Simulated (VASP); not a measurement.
# InP (R3m) in VASP: notebook

Runs on InP. Level: PBE. Tasks: single point.

All numbers are computed with VASP 6.6.1; they aren't measurements. Logs are shortened: lines on timing, memory, paths and dates and some standing lists are left out, and cuts for length are marked.

## Step 1: The cell of the first run

Symmetry: R3m, No. 160, trigonal system. The conventional cell has a = 4.256 Å, b = 4.256 Å, c = 10.260 Å, α = 90.00°, β = 90.00°, γ = 120.00°. Within 3.4 Å of In (site symmetry 3m) lie 4 P at 2.58 to 2.60 Å. P (site symmetry 3m) has 4 In at 2.58 to 2.60 Å within 3.4 Å.

## Step 2: Single point, PBE (strained cell)

Contents of INCAR:

```
SYSTEM = InP
ALGO = Normal ; EDIFF = 1E-6
ENCUT = 500 ; GGA = PE
GGA_COMPAT = .False. ; ISIF = 2
ISMEAR = 0 ; LASPH = .True.
LCHARG = .False. ; LREAL = .False.
LWAVE = .False. ; NBANDS = 16
NELM = 120 ; PREC = Accurate
SIGMA = 0.02
```

Contents of KPOINTS:

```
k-points
0
Gamma
  9 9 9
  0 0 0
```

Contents of POSCAR:

```
InP
1.0
   -0.0317818973      2.9775665035      2.9775665035
    2.9775665035     -0.0317818973      2.9775665035
    2.9775665035      2.9775665035     -0.0317818973
In P
1 1
Direct
   -0.0008278002     -0.0008278002     -0.0008278002
    0.2508278002      0.2508278002      0.2508278002
```

Potentials or basis: VASP PAW PBE potentials, release 64 (In_d, P).

The run is started by

```console
$ cat potpaw_PBE.64/In_d/POTCAR potpaw_PBE.64/P/POTCAR > POTCAR
$ mpirun -np 1 vasp_std > vasp.out
```

OUTCAR:

```text
SYSTEM = InP
   EDIFF = 1E-6
   ENCUT = 500
   GGA = PE
   ISIF = 2
   ISMEAR = 0
   LASPH = .True.
   LREAL = .False.
   NELM = 120
   PREC = Accurate

 ion  position               nearest neighbor table
   1  0.999  0.999  0.999-   2 2.58   2 2.60   2 2.60   2 2.60
   2  0.251  0.251  0.251-   1 2.58   1 2.60   1 2.60   1 2.60

  LATTYP: Found a trigonal (rhomboedric) cell.
 ALAT       =     4.2110348674
 COS(alpha) =     0.4892983447

  Lattice vectors:

 A1 = (  -0.0317818973,   2.9775665035,   2.9775665035)
 A2 = (   2.9775665035,  -0.0317818973,   2.9775665035)
 A3 = (   2.9775665035,   2.9775665035,  -0.0317818973)

Analysis of symmetry for initial positions (statically):
=====================================================================
 Subroutine PRICEL returns:
 Original cell was already a primitive cell.

 Routine SETGRP: Setting up the symmetry group for a
 trigonal (rhombohedral) supercell.

 Subroutine GETGRP returns: Found  6 space group operations
 (whereof  6 operations were pure point group operations)
 out of a pool of 12 trial point group operations.

The static configuration has the point symmetry C_3v.

Analysis of symmetry for dynamics (positions and initial velocities):
=====================================================================
 Subroutine PRICEL returns:
 Original cell was already a primitive cell.

 Routine SETGRP: Setting up the symmetry group for a
 trigonal (rhombohedral) supercell.

 Subroutine GETGRP returns: Found  6 space group operations
 (whereof  6 operations were pure point group operations)
 out of a pool of 12 trial point group operations.

The dynamic configuration has the point symmetry C_3v.

 Subroutine INISYM returns: Found  6 space group operations
 (whereof  6 operations are pure point group operations),
 and found     1 'primitive' translations

----------------------------------------------------------------------------------------

                                     Primitive cell

  volume of cell :      53.6429

  direct lattice vectors                    reciprocal lattice vectors
    -0.031781897  2.977566503  2.977566503    -0.165257448  0.167040401  0.167040401
[... 68 lines left out ...]
   k-points           NKPTS =     85   k-points in BZ     NKDIM =     85   number of bands    NBANDS=     16
   number of dos      NEDOS =    301   number of ions     NIONS =      2
   total plane-waves  NPLWV =  32768
   dimension x,y,z NGX =    32 NGY =   32 NGZ =   32
   dimension x,y,z NGXF=    64 NGYF=   64 NGZF=   64
   ions per type =               1   1
   NGX,Y,Z   is equivalent  to a cutoff of  12.63, 12.63, 12.63 a.u.
   NGXF,Y,Z  is equivalent  to a cutoff of  25.27, 25.27, 25.27 a.u.
 SYSTEM =  InP
   PREC   = accura    normal or accurate (medium, high low for compatibility)
   ISTART =      0    job   : 0-new  1-cont  2-samecut
   ICHARG =      2    charge: 1-file 2-atom 10-const
   ISPIN  =      1    spin polarized calculation?
   LNONCOLLINEAR =      F non collinear calculations
   LSORBIT =      F    spin-orbit coupling
   LASPH  =      T    aspherical Exc in radial PAW
   ENCUT  =  500.0 eV  36.75 Ry    6.06 a.u.   7.68  7.68  7.68*2*pi/ulx,y,z
   NELM   =    120;   NELMIN=  2; NELMDL= -5     # of ELM steps
   EDIFF  = 0.1E-05   stopping-criterion for ELM
   LREAL  =      F    real-space projection
[... 7 lines left out ...]
   TEBEG  =    0.0;   TEEND  =   0.0 temperature during run
   PSTRESS=    0.0 pullay stress
   NELECT =      18.0000    total number of electrons
   NUPDOWN=      -1.0000    fix difference up-down
   EMIN   =  10.00;   EMAX   =-10.00  energy-range for DOS
   EFERMI =   0.00;   METHOD = LEGACY
   ISMEAR =     0;   SIGMA  =   0.02  broadening in eV -4-tet -1-fermi 0-gaus
   EFERMI_NEDOS =   21; number of points for ismear=-14 and -15
   IALGO  =     38    algorithm
   IMIX   =      4    mixing-type and parameters
     AMIX     =   0.40;   BMIX     =  1.00
     AMIX_MAG =   1.60;   BMIX_MAG =  1.00
  volume/ion in A,a.u.               =      26.82       181.00
  Fermi-wavevector in a.u.,A,eV,Ry     =   1.137614  2.149778 17.608187  1.294165
  Thomas-Fermi vector in A             =   2.274319
   LORBIT       =      0    0 simple, 1 ext, 2 COOP (PROOUT), +10 PAW based schemes
   GGA     = PE    functional components
   LHFCALC =     F    Hartree Fock is set to
   AEXX    =    0.0000 exact exchange contribution
   IVDW    =     0    specifies the selected vdW correction
   LEPSILON=     F    determine dielectric tensor
   LRPA    =     F    only Hartree local field effects (RPA)
 non-spin polarized calculation
 Gauss-broadening in eV      SIGMA  =   0.02
  energy-cutoff  :      500.00
  volume of cell :       53.64
 maximum number of plane-waves:      1375
   NGX = 15   NGY = 15   NGZ = 15

 number of electron      17.9999999 magnetization

 Free energy of the ion-electron system (eV)
  ---------------------------------------------------
  ext. energy  EPLUGINS =         0.00000000
  ---------------------------------------------------
  free energy    TOTEN  =        -8.40332540 eV

  energy without entropy =       -8.40332540  energy(sigma->0) =       -8.40332540

 E-fermi :   4.6609     XC(G=0):  -9.0042

 val. band max:        4.5719410463   @ k =   0.0000   0.0000   0.0000
 cond. band min:       4.8783130977   @ k =   0.0000   0.0000   0.0000
 fundamental gap:      0.3063720514
 Fermi energy:         4.6609407051

 k-point     1 :       0.0000    0.0000    0.0000
  band No.  band energies     occupation
      1      -9.5587      2.00000
      2      -9.5572      2.00000
      3      -9.5572      2.00000
      4      -9.4351      2.00000
      5      -9.4351      2.00000
      6      -6.5837      2.00000
[... 433 lines left out ...]
      3      -9.4751      2.00000
      4      -9.4726      2.00000
      5      -9.4078      2.00000
      6      -4.5910      2.00000
[... 8 lines left out ...]
     15      15.1731      0.00000
     16      16.5250      0.00000

 [... further k-points ...]
[... 5 lines left out ...]
  --------------------------------------------------------------------------------------
  -------------------------------------------------------------------------------------
  Total       -0.2802946     -0.2802946     -0.2802946      0.1439129      0.1439129      0.1439129
  in kB       -8.3716851     -8.3716851     -8.3716851      4.2983109      4.2983109      4.2983109
  external PRESSURE =      -8.3716851 kB  Pullay stress =       0.0000000 kB

 VOLUME and BASIS-vectors are now :
 -----------------------------------------------------------------------------
  energy-cutoff  :      500.00
  volume of cell :       53.64
      direct lattice vectors                 reciprocal lattice vectors
    -0.031781897  2.977566503  2.977566503    -0.165257448  0.167040401  0.167040401
     2.977566503 -0.031781897  2.977566503     0.167040401 -0.165257448  0.167040401
     2.977566503  2.977566503 -0.031781897     0.167040401  0.167040401 -0.165257448

 POSITION                                       TOTAL-FORCE (eV/Angst)
 -----------------------------------------------------------------------------------
      5.91845      5.91845      5.91845         0.000292      0.000292      0.000292
      1.48574      1.48574      1.48574        -0.000292     -0.000292     -0.000292
 -----------------------------------------------------------------------------------
    total drift:                                0.000087      0.000087      0.000087

  FREE ENERGIE OF THE ION-ELECTRON SYSTEM (eV)
  ---------------------------------------------------
  free  energy   TOTEN  =        -8.4033253988 eV

  energy  without entropy=       -8.4033253988  energy(sigma->0) =       -8.40332540
```

OSZICAR:

```text
N       E                     dE             d eps       ncg     rms          rms(c)
DAV:   1     0.111357362509E+03    0.11136E+03   -0.81820E+03  2736   0.118E+03
DAV:   2    -0.121286342293E+01   -0.11257E+03   -0.10755E+03  3024   0.291E+02
DAV:   3    -0.859234063965E+01   -0.73795E+01   -0.73433E+01  3560   0.740E+01
DAV:   4    -0.879009813858E+01   -0.19776E+00   -0.19770E+00  3456   0.134E+01
DAV:   5    -0.879953511162E+01   -0.94370E-02   -0.94368E-02  4040   0.244E+00    0.515E+00
DAV:   6    -0.842448465082E+01    0.37505E+00   -0.61821E-01  4336   0.120E+01    0.309E+00
DAV:   7    -0.840174158711E+01    0.22743E-01   -0.14290E-01  3968   0.279E+00    0.119E+00
DAV:   8    -0.840243669859E+01   -0.69511E-03   -0.13359E-02  3352   0.132E+00    0.259E-01
DAV:   9    -0.840310429961E+01   -0.66760E-03   -0.13009E-03  3384   0.396E-01    0.143E-01
DAV:  10    -0.840324577006E+01   -0.14147E-03   -0.20196E-04  4048   0.153E-01    0.899E-02
DAV:  11    -0.840332569006E+01   -0.79920E-04   -0.11548E-04  3328   0.827E-02    0.360E-02
DAV:  12    -0.840332539881E+01    0.29125E-06   -0.68324E-06  3376   0.275E-02
   1 F= -.84033254E+01 E0= -.84033254E+01  d E =-.388756E-13
```

Wall time 48 s (1 thread of Intel Xeon 8481C, shared host); peak memory 0.22 GiB.

What came out:

| Item | Value |
| --- | --- |
| Free energy | -8.4033 eV |
| Pressure | -0.8 GPa |
| Band gap on the k mesh | 0.31 eV |

Caveat: the cell differs from its parent crystal (strained cell); semilocal functionals underestimate gaps, and a narrow one can read as zero; spin-orbit coupling is left out, which moves the levels of the heavy elements.

## Step 3: Single point, PBE (strained cell)

Contents of INCAR:

```
PREC = Accurate
ENCUT = 500
EDIFF = 1E-6
ISMEAR = 0
SIGMA = 0.02
LREAL = False
LASPH = True
NELM = 120
ALGO = Normal
ISIF = 2
LWAVE = False
LCHARG = False
GGA = PE
NBANDS = 16
GGA_COMPAT = False
```

Contents of KPOINTS:

```
regular mesh
0
Gamma
  9 9 9
```

Contents of POSCAR:

```
InP
1.0
   -0.0309305365      2.9784178643      2.9784178643
    2.9784178643     -0.0309305365      2.9784178643
    2.9784178643      2.9784178643     -0.0309305365
In P
1 1
Direct
   -0.0008278002     -0.0008278002     -0.0008278002
    0.2508278002      0.2508278002      0.2508278002
```

Potentials or basis: VASP PAW PBE potentials, release 64 (In_d, P).

The run is started by

```console
$ cat potpaw_PBE.64/In_d/POTCAR potpaw_PBE.64/P/POTCAR > POTCAR
$ mpirun -np 1 vasp_std > vasp.out
```

OUTCAR:

```text
PREC = Accurate
   ENCUT = 500
   EDIFF = 1E-6
   ISMEAR = 0
   LREAL = False
   LASPH = True
   NELM = 120
   ISIF = 2
   GGA = PE

 ion  position               nearest neighbor table
   1  0.999  0.999  0.999-   2 2.58   2 2.60   2 2.60   2 2.60
   2  0.251  0.251  0.251-   1 2.58   1 2.60   1 2.60   1 2.60

  LATTYP: Found a trigonal (rhomboedric) cell.
 ALAT       =     4.2122325015
 COS(alpha) =     0.4895887117

  Lattice vectors:

 A1 = (  -0.0309305365,   2.9784178643,   2.9784178643)
[... 625 lines left out ...]
      3      -9.4791      2.00000
      4      -9.4764      2.00000
      5      -9.4118      2.00000
      6      -4.5943      2.00000
[... 8 lines left out ...]
     15      15.1683      0.00000
     16      16.5080      0.00000

 [... further k-points ...]
[... 5 lines left out ...]
  --------------------------------------------------------------------------------------
  -------------------------------------------------------------------------------------
  Total       -0.2884157     -0.2884157     -0.2884157      0.1381129      0.1381129      0.1381129
  in kB       -8.6105300     -8.6105300     -8.6105300      4.1233024      4.1233024      4.1233024
  external PRESSURE =      -8.6105300 kB  Pullay stress =       0.0000000 kB

 VOLUME and BASIS-vectors are now :
 -----------------------------------------------------------------------------
  energy-cutoff  :      500.00
  volume of cell :       53.67
      direct lattice vectors                 reciprocal lattice vectors
    -0.030930537  2.978417864  2.978417864    -0.165281702  0.167016146  0.167016146
     2.978417864 -0.030930537  2.978417864     0.167016146 -0.165281702  0.167016146
     2.978417864  2.978417864 -0.030930537     0.167016146  0.167016146 -0.165281702

 POSITION                                       TOTAL-FORCE (eV/Angst)
 -----------------------------------------------------------------------------------
      5.92100      5.92100      5.92100         0.002292      0.002292      0.002292
      1.48638      1.48638      1.48638        -0.002292     -0.002292     -0.002292
 -----------------------------------------------------------------------------------
    total drift:                                0.000076      0.000076      0.000077

  FREE ENERGIE OF THE ION-ELECTRON SYSTEM (eV)
  ---------------------------------------------------
  free  energy   TOTEN  =        -8.4033181966 eV

  energy  without entropy=       -8.4033181966  energy(sigma->0) =       -8.40331820
```

Run time: 35 s. Hardware: 1 thread of Intel Xeon (Emerald Rapids), shared host; peak memory 0.21 GiB.

What came out:

* Free energy: -8.4033 eV
* Pressure: -0.9 GPa
* Largest force: 0.004 eV/Å
* Band gap on the k mesh: 0.30 eV

Forces in eV/Å, atoms in the order of the input:
```
In   0.002  0.002  0.002
P   -0.002 -0.002 -0.002
```

Levels at points of the mesh, in eV from the valence-band top:
| k point | band 5 | band 6 | band 7 | band 8 | band 9 | band 10 | band 11 | band 12 | band 13 | band 14 |
| --- | --- | --- | --- | --- | --- | --- | --- | --- | --- | --- |
| (0.00, 0.00, 0.00) | -14.01 | -11.15 | -0.08 | -0.08 | 0.00 | 0.30 | 3.98 | 3.98 | 4.14 | 8.24 |

Caveat: the cell differs from its parent crystal (strained cell); semilocal functionals underestimate gaps, and a narrow one can read as zero; spin-orbit coupling is left out, which moves the levels of the heavy elements.
